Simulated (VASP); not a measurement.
# Be3ZnSe (I-4m2) in VASP: single point with PBE

Aim: the single point of Be3ZnSe with PBE.

All numbers are computed with VASP 6.6.1; they aren't measurements. Logs are shortened: lines on timing, memory, paths and dates and some standing lists are left out, and cuts for length are marked.

**1. The cell of the first run**

It takes space group I-4m2 (No. 119, tetragonal). Conventional cell: a = 3.348 Å, b = 3.348 Å, c = 11.290 Å, α = 90.00°, β = 90.00°, γ = 90.00°. Be (site symmetry 2mm) has 3 Be at 2.22 to 2.40 Å and 2 Zn at 2.40 Å and 4 Se at 2.61 Å within 2.9 Å. Within 3.1 Å of Be (site symmetry -4m2) lie 4 Zn at 2.37 Å and 4 Be at 2.40 Å. Within 3.1 Å of Zn (site symmetry -4m2) lie 8 Be at 2.37 to 2.40 Å. Se (site symmetry -4m2) has 12 Be at 2.61 to 3.28 Å and 4 Zn at 3.28 Å and 4 Se at 3.35 Å within 3.4 Å.

The cell was generated, and may not be a known phase.

**2. Single point, PBE**

File INCAR:

```
SYSTEM = Be3ZnSe
PREC = Accurate
ENCUT = 600
EDIFF = 1E-6
ISMEAR = 0
SIGMA = 0.2
LREAL = .FALSE.
LASPH = .TRUE.
NELM = 120
ALGO = Normal
ISIF = 2
LWAVE = .FALSE.
LCHARG = .FALSE.
GGA = PE
NBANDS = 20
GGA_COMPAT = .FALSE.
```

File KPOINTS:

```
regular mesh
0
G
  6 6 6
  0 0 0
```

File POSCAR:

```
Be3ZnSe
1.0
   -1.6738860600      1.6738860600      5.6448843626
    1.6738860600     -1.6738860600      5.6448843626
    1.6738860600      1.6738860600     -5.6448843626
Be Zn Se
3 1 1
Direct
    0.5982139242      0.5982139242      0.0000000000
    0.4017860758      0.4017860758      0.0000000000
    0.7500000000      0.2500000000      0.5000000000
    0.2500000000      0.7500000000      0.5000000000
    0.0000000000      0.0000000000      0.0000000000
```

Potentials or basis: VASP PAW PBE potentials, release 64 (Be, Zn, Se).

Launch:

```bash
cat potpaw_PBE.64/Be/POTCAR potpaw_PBE.64/Zn/POTCAR potpaw_PBE.64/Se/POTCAR > POTCAR
mpirun -np 1 vasp_std > vasp.out
```

OUTCAR:

```text
SYSTEM = Be3ZnSe
   PREC = Accurate
   ENCUT = 600
   EDIFF = 1E-6
   ISMEAR = 0
   LREAL = .FALSE.
   LASPH = .TRUE.
   NELM = 120
   ISIF = 2
   GGA = PE

 ion  position               nearest neighbor table
   1  0.598  0.598  0.000-   2 2.22   4 2.40   4 2.40
   2  0.402  0.402  0.000-   1 2.22   4 2.40   4 2.40
   3  0.750  0.250  0.500-   4 2.37   4 2.37   4 2.37   4 2.37
   4  0.250  0.750  0.500-   3 2.37   3 2.37   3 2.37   3 2.37   2 2.40   1 2.40   1 2.40   2 2.40

   5  0.000  0.000  0.000-

  LATTYP: Found a body centered tetragonal cell.
 ALAT       =     3.3477721200
 C/A-ratio  =     3.3723229421

  Lattice vectors:

 A1 = (  -1.6738860600,   1.6738860600,   5.6448843626)
 A2 = (   1.6738860600,  -1.6738860600,   5.6448843626)
 A3 = (   1.6738860600,   1.6738860600,  -5.6448843626)

Analysis of symmetry for initial positions (statically):
=====================================================================
 Subroutine PRICEL returns:
 Original cell was already a primitive cell.

 Routine SETGRP: Setting up the symmetry group for a
 body centered tetragonal supercell.

 Subroutine GETGRP returns: Found  8 space group operations
 (whereof  8 operations were pure point group operations)
 out of a pool of 16 trial point group operations.

The static configuration has the point symmetry D_2d.

Analysis of symmetry for dynamics (positions and initial velocities):
=====================================================================
 Subroutine PRICEL returns:
 Original cell was already a primitive cell.

 Routine SETGRP: Setting up the symmetry group for a
 body centered tetragonal supercell.

 Subroutine GETGRP returns: Found  8 space group operations
 (whereof  8 operations were pure point group operations)
 out of a pool of 16 trial point group operations.

The dynamic configuration has the point symmetry D_2d.

 Subroutine INISYM returns: Found  8 space group operations
 (whereof  8 operations are pure point group operations),
 and found     1 'primitive' translations

----------------------------------------------------------------------------------------

                                     Primitive cell

  volume of cell :      63.2655

  direct lattice vectors                    reciprocal lattice vectors
    -1.673886060  1.673886060  5.644884363     0.000000000  0.298706114  0.088575774
     1.673886060 -1.673886060  5.644884363     0.298706114  0.000000000  0.088575774
     1.673886060  1.673886060 -5.644884363     0.298706114  0.298706114  0.000000000

  length of vectors
     6.121152551  6.121152551  6.121152551     0.311562209  0.311562209  0.422434237

  position of ions in fractional coordinates (direct lattice)
     0.598213924  0.598213924  0.000000000
     0.401786076  0.401786076  0.000000000
     0.750000000  0.250000000  0.500000000
     0.250000000  0.750000000  0.500000000
     0.000000000  0.000000000  0.000000000

  ion indices of the primitive-cell ions
   primitive index   ion index
                 1           1
                 2           2
                 3           3
                 4           4
                 5           5

----------------------------------------------------------------------------------------

 KPOINTS: regular mesh

Automatic generation of k-mesh.
 Grid dimensions read from file:
 generate k-points for:    6    6    6

 Generating k-lattice:

  Cartesian coordinates                     Fractional coordinates (reciprocal lattice)
     0.000000000  0.049784352  0.014762629     0.166666667  0.000000000  0.000000000
     0.049784352  0.000000000  0.014762629     0.000000000  0.166666667  0.000000000
     0.049784352  0.049784352  0.000000000     0.000000000  0.000000000  0.166666667

  Length of vectors
     0.051927035  0.051927035  0.070405706

  Shift w.r.t. Gamma in fractional coordinates (k-lattice)
     0.000000000  0.000000000  0.000000000

 Subroutine IBZKPT returns following result:
 ===========================================

 Found     30 irreducible k-points:

 Following reciprocal coordinates:
            Coordinates               Weight
  0.000000  0.000000  0.000000      1.000000
  0.166667  0.000000 -0.000000      8.000000
  0.333333  0.000000 -0.000000      8.000000
  0.500000  0.000000 -0.000000      4.000000
  0.166667  0.166667  0.000000      8.000000
  0.333333  0.166667 -0.000000     16.000000
[... 16 lines left out ...]
 -0.333333 -0.333333  0.166667      8.000000
 -0.166667 -0.333333  0.166667      8.000000
 [... further k-points ...]
   k-points           NKPTS =     30   k-points in BZ     NKDIM =     30   number of bands    NBANDS=     20
   number of dos      NEDOS =    301   number of ions     NIONS =      5
   total plane-waves  NPLWV = 125000
   dimension x,y,z NGX =    50 NGY =   50 NGZ =   50
   dimension x,y,z NGXF=   100 NGYF=  100 NGZF=  100
   ions per type =               3   1   1
   NGX,Y,Z   is equivalent  to a cutoff of  13.58, 13.58, 13.58 a.u.
   NGXF,Y,Z  is equivalent  to a cutoff of  27.16, 27.16, 27.16 a.u.
 SYSTEM =  Be3ZnSe
   PREC   = accura    normal or accurate (medium, high low for compatibility)
   ISTART =      0    job   : 0-new  1-cont  2-samecut
   ICHARG =      2    charge: 1-file 2-atom 10-const
   ISPIN  =      1    spin polarized calculation?
   LNONCOLLINEAR =      F non collinear calculations
   LSORBIT =      F    spin-orbit coupling
   LASPH  =      T    aspherical Exc in radial PAW
   ENCUT  =  600.0 eV  44.10 Ry    6.64 a.u.  12.23 12.23 12.23*2*pi/ulx,y,z
   NELM   =    120;   NELMIN=  2; NELMDL= -5     # of ELM steps
   EDIFF  = 0.1E-05   stopping-criterion for ELM
   LREAL  =      F    real-space projection
   EDIFFG = 0.1E-04   stopping-criterion for IOM
   NSW    =      0    number of steps for IOM
   IBRION =     -1    ionic relax: 0-MD 1-quasi-New 2-CG
   NFREE  =      0    steps in history (QN), initial steepest desc. (CG)
   ISIF   =      2    stress and relaxation
   ISYM   =      2    0-nonsym 1-usesym 2-fastsym
   POTIM  = 0.5000    time-step for ionic-motion
   TEBEG  =    0.0;   TEEND  =   0.0 temperature during run
   PSTRESS=    0.0 pullay stress
   NELECT =      24.0000    total number of electrons
   NUPDOWN=      -1.0000    fix difference up-down
   EMIN   =  10.00;   EMAX   =-10.00  energy-range for DOS
   EFERMI =   0.00;   METHOD = LEGACY
   ISMEAR =     0;   SIGMA  =   0.20  broadening in eV -4-tet -1-fermi 0-gaus
   EFERMI_NEDOS =   21; number of points for ismear=-14 and -15
   IALGO  =     38    algorithm
   IMIX   =      4    mixing-type and parameters
     AMIX     =   0.40;   BMIX     =  1.00
     AMIX_MAG =   1.60;   BMIX_MAG =  1.00
  volume/ion in A,a.u.               =      12.65        85.39
  Fermi-wavevector in a.u.,A,eV,Ry     =   1.185104  2.239521 19.108981  1.404470
  Thomas-Fermi vector in A             =   2.321304
   LORBIT       =      0    0 simple, 1 ext, 2 COOP (PROOUT), +10 PAW based schemes
   GGA     = PE    functional components
   LHFCALC =     F    Hartree Fock is set to
   AEXX    =    0.0000 exact exchange contribution
   IVDW    =     0    specifies the selected vdW correction
   LEPSILON=     F    determine dielectric tensor
   LRPA    =     F    only Hartree local field effects (RPA)
 non-spin polarized calculation
 Gauss-broadening in eV      SIGMA  =   0.20
  energy-cutoff  :      600.00
  volume of cell :       63.27
 maximum number of plane-waves:      2132
 NGX is ok and might be reduce to    50

 number of electron      23.9999996 magnetization

 Free energy of the ion-electron system (eV)
  ---------------------------------------------------
  ext. energy  EPLUGINS =         0.00000000
  ---------------------------------------------------
  free energy    TOTEN  =       -13.88918040 eV

  energy without entropy =      -13.85795623  energy(sigma->0) =      -13.87356831

 E-fermi :   5.4749     XC(G=0): -10.6014

 val. band max:        5.3361778780   @ k =   0.5000   0.1667  -0.0000
 cond. band min:       5.4820777062   @ k =   0.5000   0.5000   0.1667
 fundamental gap:      0.1458998283
 Fermi energy:         5.4749217643

 k-point     1 :       0.0000    0.0000    0.0000
  band No.  band energies     occupation
      1      -9.7848      2.00000
      2      -3.3149      2.00000
      3      -2.5722      2.00000
      4      -2.3051      2.00000
      5      -2.3051      2.00000
      6      -2.2725      2.00000
[... 12 lines left out ...]
     19      12.5222      0.00000
     20      13.0761      0.00000

 k-point     2 :       0.1667    0.0000   -0.0000
  band No.  band energies     occupation
      1      -9.5534      2.00000
      2      -3.1513      2.00000
      3      -2.5435      2.00000
      4      -2.4146      2.00000
      5      -2.3264      2.00000
      6      -2.2964      2.00000
[... 12 lines left out ...]
     19      12.4807      0.00000
     20      13.5086      0.00000

 k-point     3 :       0.3333    0.0000   -0.0000
  band No.  band energies     occupation
      1      -8.9914      2.00000
      2      -2.8769      2.00000
      3      -2.6193      2.00000
      4      -2.4293      2.00000
      5      -2.3698      2.00000
      6      -2.2799      2.00000
[... 12 lines left out ...]
     19      12.7787      0.00000
     20      13.1175      0.00000

 k-point     4 :       0.5000    0.0000   -0.0000
  band No.  band energies     occupation
      1      -8.6298      2.00000
      2      -3.0194      2.00000
      3      -2.7087      2.00000
      4      -2.4973      2.00000
      5      -2.4786      2.00000
      6      -2.2720      2.00000
[... 429 lines left out ...]
 k-point    23 :      -0.3333   -0.3333    0.1667
  band No.  band energies     occupation
      1      -9.2867      2.00000
      2      -3.4246      2.00000
      3      -2.5139      2.00000
      4      -2.4214      2.00000
      5      -2.3774      2.00000
      6      -2.3378      2.00000
[... 12 lines left out ...]
     19      12.2832      0.00000
     20      14.3644      0.00000

 k-point    24 :      -0.1667   -0.3333    0.1667
  band No.  band energies     occupation
      1      -9.5260      2.00000
      2      -3.5476      2.00000
      3      -2.5426      2.00000
      4      -2.4174      2.00000
      5      -2.3266      2.00000
      6      -2.3141      2.00000
[... 12 lines left out ...]
     19      12.8425      0.00000
     20      13.0348      0.00000

 [... further k-points ...]
[... 5 lines left out ...]
  --------------------------------------------------------------------------------------
  -------------------------------------------------------------------------------------
  Total        0.0154933      0.0154933      0.1713710      0.0000000      0.0000000      0.0000000
  in kB        0.3923625      0.3923625      4.3399137      0.0000000      0.0000000      0.0000000
  external PRESSURE =       1.7082129 kB  Pullay stress =       0.0000000 kB

 VOLUME and BASIS-vectors are now :
 -----------------------------------------------------------------------------
  energy-cutoff  :      600.00
  volume of cell :       63.27
      direct lattice vectors                 reciprocal lattice vectors
    -1.673886060  1.673886060  5.644884363     0.000000000  0.298706114  0.088575774
     1.673886060 -1.673886060  5.644884363     0.298706114  0.000000000  0.088575774
     1.673886060  1.673886060 -5.644884363     0.298706114  0.298706114  0.000000000

 POSITION                                       TOTAL-FORCE (eV/Angst)
 -----------------------------------------------------------------------------------
      0.00000      0.00000      6.75370         0.000000     -0.000000     -0.016193
      0.00000      0.00000      4.53607         0.000000     -0.000000      0.016193
      0.00000      1.67389      2.82244        -0.000000      0.000000     -0.000000
      1.67389      0.00000      2.82244        -0.000000      0.000000     -0.000000
      0.00000      0.00000      0.00000        -0.000000      0.000000     -0.000000
 -----------------------------------------------------------------------------------
    total drift:                                0.000000     -0.000000     -0.000000

  FREE ENERGIE OF THE ION-ELECTRON SYSTEM (eV)
  ---------------------------------------------------
  free  energy   TOTEN  =       -13.8891804032 eV

  energy  without entropy=      -13.8579562267  energy(sigma->0) =      -13.87356831
```

Wall time 2 min (1 thread of Intel Xeon 8481C, shared host); peak memory 0.38 GiB.

Results:

```yaml
Free_energy: -13.8892 eV
Pressure: 0.2 GPa
Largest_force: 0.016 eV/Å
Band_gap_on_the_k_mesh: zero (bands 12 and 13 overlap by 3.00 eV)
```

Forces in eV/Å, atoms in the order of the input:
```
Be   0.000  0.000 -0.016
Be   0.000  0.000  0.016
Be   0.000  0.000  0.000
Zn   0.000  0.000  0.000
Se   0.000  0.000  0.000
```

The gap in the log of VASP goes by the Fermi energy; the results here count the filled bands.